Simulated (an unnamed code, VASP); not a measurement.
# ScSb3S: VASP beside the unnamed code

```xyz
5
Lattice="3.7030 2.1379 3.1969 -3.7030 2.1379 3.1969 0.0000 -4.2758 3.1969" Properties=species:S:1:pos:R:3 pbc="T T T"
Sc    0.0000    0.0000    9.2819
Sb   -1.4180    2.0964    4.7043
Sb   -1.1066   -2.2763    4.7043
Sb    2.5246    0.1798    4.7043
S     0.0000    0.0000    5.0794
```

Change from the starting cell: species swapped into the Ag3SI type (R3, No. 146).

Alike in both runs: task single point; functional PBE; k mesh 3 × 3 × 3; occupations gaussian, width 0.1 eV; collinear spin.

|  | VASP | unnamed code |
| --- | --- | --- |
| version | VASP 6.6.1 | unnamed code |
| potentials or method | VASP PAW PBE potentials, release 64 (Sc_sv, Sb, S) | scalar-relativistic, plane waves, PAW |
| plane-wave cutoff (eV) | 520 | 420 |
| valence electrons in the cell | 32 | 62 |

```csv
,VASP,unnamed code,unnamed code less VASP
pressure (GPa),0.1,0.1,0.00
"traceless stress, the component that is largest in VASP (GPa)",0.75,0.76,+0.008
rms of the force components (eV/Å),0.022,0.022,-0.0004
net moment per atom (μB),0.00,0.00,0.000
```

Atom by atom the forces differ by 0.001 eV/Å (rms over components). VASP's potentials hold 32 valence electrons a cell and the unnamed code's 62, so a difference there can come from the potentials and not from the codes. The unnamed code's warnings: seeded moment not kept.

Neither program's run includes spin-orbit coupling.

Cost of the runs:

- unnamed code: 12 s of wall time on 1 thread of an Intel Xeon Platinum 8375C (Ice Lake), started by `dft run input.yaml --threads 1 --pin off --max-ram 2560MiB --backend cpu --events-out ev --progress --plain --runs-dir out`.

Each time is that of a single run on a shared host, so it is rough. A time includes anything else that the run computed. The unnamed code was a development build.
